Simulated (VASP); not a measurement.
# LaFeSiO (P4/nmm) in VASP: single point with PBE

Aim: the single point of LaFeSiO with PBE.

Everything below comes from runs of VASP 6.6.1. Logs are shortened: lines on timing, memory, paths and dates and some standing lists are left out, and cuts for length are marked.

**1. The cell of the first run**

It takes space group P4/nmm (No. 129, tetragonal). The conventional cell has a = 4.118 Å, b = 4.118 Å, c = 8.139 Å, α = 90.00°, β = 90.00°, γ = 90.00°. Within 3.2 Å of La (site symmetry 4mm) lie 4 O at 2.39 Å. Within 3.0 Å of Fe (site symmetry -4m2) lie 4 Si at 2.24 Å and 4 Fe at 2.91 Å. Si (site symmetry 4mm) has 4 Fe at 2.24 Å within 3.0 Å. O (site symmetry -4m2) has 4 La at 2.39 Å and 4 O at 2.91 Å within 3.2 Å.

**2. Single point, PBE**

POSCAR reads:

```
LaFeSiO
1.0
    4.1183028020      0.0000000000      0.0000000000
    0.0000000000      4.1183028020      0.0000000000
    0.0000000000      0.0000000000      8.1386395647
La Fe Si O
2 2 2 2
Direct
    0.5000000000      0.0000000000      0.1494189047
    0.0000000000      0.5000000000      0.8505810953
    0.0000000000      0.0000000000      0.5000000000
    0.5000000000      0.5000000000      0.5000000000
    0.5000000000      0.0000000000      0.6073815951
    0.0000000000      0.5000000000      0.3926184049
    0.0000000000      0.0000000000      0.0000000000
    0.5000000000      0.5000000000      0.0000000000
```

INCAR.step1 reads:

```
PREC     = Accurate       # precision mode
ENCUT    = 520            # plane-wave cutoff, eV
EDIFF    = 1E-7           # SCF threshold, eV
ISMEAR   = 0              # smearing method
SIGMA    = 0.05           # smearing width, eV
LREAL    = F              # projectors in reciprocal space
LASPH    = T              # aspherical terms in the spheres
NELM     = 100            # most SCF steps
ALGO     = Normal         # electronic algorithm
ISIF     = 2              # what is computed and relaxed
LWAVE    = F              # write WAVECAR
LCHARG   = T              # write CHGCAR
LMAXMIX  = 6              # l up to which the mixer works
GGA      = PE             # functional
NBANDS   = 39             # bands
```

KPOINTS.step1 reads:

```
regular mesh
0
Gamma
  8 8 4
```

INCAR.step2 reads:

```
PREC     = Accurate       # precision mode
ENCUT    = 520            # plane-wave cutoff, eV
EDIFF    = 1E-7           # SCF threshold, eV
ISMEAR   = -5             # smearing method
SIGMA    = 0.05           # smearing width, eV
LREAL    = F              # projectors in reciprocal space
LASPH    = T              # aspherical terms in the spheres
NELM     = 100            # most SCF steps
ALGO     = Normal         # electronic algorithm
ISIF     = 2              # what is computed and relaxed
LWAVE    = F              # write WAVECAR
LCHARG   = F              # write CHGCAR
LMAXMIX  = 6              # l up to which the mixer works
GGA      = PE             # functional
LORBIT   = 11             # projections on sites
NBANDS   = 39             # bands
NEDOS    = 1001           # points of the DOS
ICHARG   = 11             # starting density
```

KPOINTS.step2 reads:

```
regular mesh
0
Gamma
  12 12 6
```

Potentials or basis: VASP PAW PBE potentials, release 64 (La, Fe, Si, O).

Started as:

```sh
$ cat potpaw_PBE.64/La/POTCAR potpaw_PBE.64/Fe/POTCAR potpaw_PBE.64/Si/POTCAR potpaw_PBE.64/O/POTCAR > POTCAR
$ cp INCAR.step1 INCAR
$ cp KPOINTS.step1 KPOINTS
$ mpirun -np 1 vasp_std > vasp.out
$ cp INCAR.step2 INCAR
$ cp KPOINTS.step2 KPOINTS
$ mpirun -np 1 vasp_std > vasp.out
```

OUTCAR:

```text
PREC = Accurate
   ENCUT = 520
   EDIFF = 1E-7
   ISMEAR = -5
   LREAL = F
   LASPH = T
   NELM = 100
   ISIF = 2
   GGA = PE
   LORBIT = 11
   ICHARG = 11

 ion  position               nearest neighbor table
   1  0.500  0.000  0.149-   7 2.39   8 2.39   8 2.39   7 2.39
   2  0.000  0.500  0.851-   7 2.39   8 2.39   7 2.39   8 2.39
   3  0.000  0.000  0.500-   5 2.24   6 2.24   6 2.24   5 2.24   4 2.91   4 2.91   4 2.91   4 2.91

   4  0.500  0.500  0.500-   5 2.24   6 2.24   5 2.24   6 2.24   3 2.91   3 2.91   3 2.91   3 2.91

   5  0.500  0.000  0.607-   3 2.24   4 2.24   4 2.24   3 2.24
   6  0.000  0.500  0.393-   3 2.24   4 2.24   3 2.24   4 2.24
   7  0.000  0.000  0.000-   1 2.39   2 2.39   2 2.39   1 2.39
   8  0.500  0.500  0.000-   1 2.39   2 2.39   1 2.39   2 2.39

  LATTYP: Found a simple tetragonal cell.
 ALAT       =     4.1183028020
 C/A-ratio  =     1.9762120359

  Lattice vectors:

 A1 = (   4.1183028020,   0.0000000000,   0.0000000000)
 A2 = (   0.0000000000,   4.1183028020,   0.0000000000)
 A3 = (   0.0000000000,   0.0000000000,   8.1386395647)

Analysis of symmetry for initial positions (statically):
=====================================================================
 Subroutine PRICEL returns:
 Original cell was already a primitive cell.

 Routine SETGRP: Setting up the symmetry group for a
 simple tetragonal supercell.

 Subroutine GETGRP returns: Found 16 space group operations
 (whereof  8 operations were pure point group operations)
 out of a pool of 16 trial point group operations.

The static configuration has the point symmetry D_2d.
 The point group associated with its full space group is D_4h.

Analysis of symmetry for dynamics (positions and initial velocities):
=====================================================================
 Subroutine PRICEL returns:
 Original cell was already a primitive cell.

 Routine SETGRP: Setting up the symmetry group for a
 simple tetragonal supercell.

 Subroutine GETGRP returns: Found 16 space group operations
 (whereof  8 operations were pure point group operations)
 out of a pool of 16 trial point group operations.

The dynamic configuration has the point symmetry D_2d.
 The point group associated with its full space group is D_4h.

 Subroutine INISYM returns: Found 16 space group operations
 (whereof  8 operations are pure point group operations),
 and found     1 'primitive' translations

----------------------------------------------------------------------------------------

[... 128 lines left out ...]
  Fermi-wavevector in a.u.,A,eV,Ry     =   1.226181  2.317147 20.456641  1.503521
  Thomas-Fermi vector in A             =   2.361192
   LORBIT       =     11    0 simple, 1 ext, 2 COOP (PROOUT), +10 PAW based schemes
   GGA     = PE    functional components
   LHFCALC =     F    Hartree Fock is set to
   AEXX    =    0.0000 exact exchange contribution
   IVDW    =     0    specifies the selected vdW correction
   LEPSILON=     F    determine dielectric tensor
   LRPA    =     F    only Hartree local field effects (RPA)
 non-spin polarized calculation
 Fermi weights with tetrahedron method with Bloechl corrections
  energy-cutoff  :      520.00
  volume of cell :      138.03
 maximum number of plane-waves:      3746
 NGX is ok and might be reduce to    32

 number of electron      58.0000003 magnetization

 Free energy of the ion-electron system (eV)
  ---------------------------------------------------
  ext. energy  EPLUGINS =         0.00000000
  ---------------------------------------------------
  free energy    TOTEN  =       -60.34600932 eV

  energy without entropy =      -60.34600932  energy(sigma->0) =      -60.34600932

 E-fermi :   7.1526     XC(G=0): -10.5937

 val. band max:        7.1796247900   @ k =   0.5000   0.1667   0.5000
 cond. band min:       7.1320535935   @ k =   0.5000   0.2500   0.3333
 fundamental gap:     -0.0475711966
 Fermi energy:         7.1525612839

 k-point     1 :       0.0000    0.0000    0.0000
  band No.  band energies     occupation
      1     -24.8363      2.00000
      2     -24.6342      2.00000
      3     -11.9360      2.00000
      4     -10.7568      2.00000
      5      -8.7319      2.00000
      6      -8.7319      2.00000
[... 997 lines left out ...]
     38      10.1544      0.00000
     39      10.2212      0.00000

 [... further k-points ...]

------------------------ aborting loop because EDIFF is reached ----------------------------------------

  FORCE on cell =-STRESS in cart. coord.  units (eV):
  Direction    XX          YY          ZZ          XY          YZ          ZX
  --------------------------------------------------------------------------------------
  -------------------------------------------------------------------------------------
  Total        0.6809042      0.6809042      0.5518689      0.0000000      0.0000000      0.0000000
  in kB        7.9032954      7.9032954      6.4055751      0.0000000      0.0000000      0.0000000
  external PRESSURE =       7.4040553 kB  Pullay stress =       0.0000000 kB

 VOLUME and BASIS-vectors are now :
 -----------------------------------------------------------------------------
  energy-cutoff  :      520.00
  volume of cell :      138.03
      direct lattice vectors                 reciprocal lattice vectors
     4.118302802  0.000000000  0.000000000     0.242818474  0.000000000  0.000000000
     0.000000000  4.118302802  0.000000000     0.000000000  0.242818474  0.000000000
     0.000000000  0.000000000  8.138639565     0.000000000  0.000000000  0.122870658

 POSITION                                       TOTAL-FORCE (eV/Angst)
 -----------------------------------------------------------------------------------
      2.05915      0.00000      1.21607        -0.000000      0.000000     -0.000858
      0.00000      2.05915      6.92257        -0.000000     -0.000000      0.000858
      0.00000      0.00000      4.06932        -0.000000     -0.000000      0.000000
      2.05915      2.05915      4.06932        -0.000000      0.000000      0.000000
      2.05915      0.00000      4.94326         0.000000      0.000000     -0.033745
      0.00000      2.05915      3.19538        -0.000000     -0.000000      0.033745
      0.00000      0.00000      0.00000        -0.000000     -0.000000      0.000000
      2.05915      2.05915      0.00000        -0.000000      0.000000      0.000000
 -----------------------------------------------------------------------------------
    total drift:                                0.000000     -0.000000     -0.000000

  FREE ENERGIE OF THE ION-ELECTRON SYSTEM (eV)
  ---------------------------------------------------
  free  energy   TOTEN  =       -60.3460093184 eV

  energy  without entropy=      -60.3460093184  energy(sigma->0) =      -60.34600932

 total charge

# of ion       s       p       d       f       tot
--------------------------------------------------
    1        2.018   5.686   0.642   0.218   8.565
    2        2.018   5.686   0.642   0.218   8.565
    3        0.439   0.516   6.536   0.000   7.491
    4        0.439   0.516   6.536   0.000   7.491
    5        0.796   0.917   0.000   0.000   1.713
    6        0.796   0.917   0.000   0.000   1.713
    7        1.570   3.449   0.000   0.000   5.019
    8        1.570   3.449   0.000   0.000   5.019
--------------------------------------------------
tot          9.646  21.137  14.356   0.436  45.575
```

OUTCAR.step1:

```text
PREC = Accurate
   ENCUT = 520
   EDIFF = 1E-7
   ISMEAR = 0
   LREAL = F
[... 1258 lines left out ...]
      2.05915      0.00000      4.94326        -0.000000     -0.000000      0.005062
      0.00000      2.05915      3.19538         0.000000      0.000000     -0.005062
      0.00000      0.00000      0.00000         0.000000     -0.000000      0.000000
      2.05915      2.05915      0.00000         0.000000      0.000000      0.000000
 -----------------------------------------------------------------------------------
    total drift:                                0.000000     -0.000000     -0.000000

  FREE ENERGIE OF THE ION-ELECTRON SYSTEM (eV)
  ---------------------------------------------------
  free  energy   TOTEN  =       -60.3478544662 eV

  energy  without entropy=      -60.3434160907  energy(sigma->0) =      -60.34563528
```

It took 27 min on 1 thread of Intel Xeon 8259CL, shared host; peak memory 0.72 GiB.

Results:

| Property | Result |
| --- | --- |
| Valence electrons inside the program's atomic spheres | La 8.56; Fe 7.49; Si 1.71; O 5.02 |

Caveat: spin-orbit coupling is left out, which moves the levels of the heavy elements; the run has no spin polarisation; tetrahedron occupations give inexact forces and stress in metals.
